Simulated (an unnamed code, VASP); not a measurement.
**PbS in VASP and in the unnamed code**

```xyz
4
Lattice="2.0431 -3.5419 0.0000 2.0431 3.5419 0.0000 0.0000 0.0000 7.5092" Properties=species:S:1:pos:R:3 pbc="T T T"
Pb    2.0431    3.5346    3.6550
Pb    2.0431   -3.5346    7.4096
S     2.0431   -1.1840    5.1999
S     2.0431    1.1840    1.4453
```

Alike in both runs: task single point; functional PBEsol; k mesh 6 × 6 × 4; no spin polarisation.

```csv
,VASP,unnamed code
version,VASP 6.6.1,unnamed code
potentials or method,"VASP PAW PBE potentials, release 64 (Pb_d, S), cutoff 520 eV","plane waves, PAW"
occupations,"gaussian, width 0.01 eV",fixed
valence electrons in the cell,40,40
```

|  | VASP | unnamed code | unnamed code less VASP |
| --- | --- | --- | --- |
| pressure (GPa) | -0.8 | -0.8 | +0.03 |
| traceless stress, the component that is largest in VASP (GPa) | -0.07 | -0.07 | -0.003 |

VASP's potentials were made for PBE, not for PBEsol.

Neither program's run includes spin-orbit coupling.
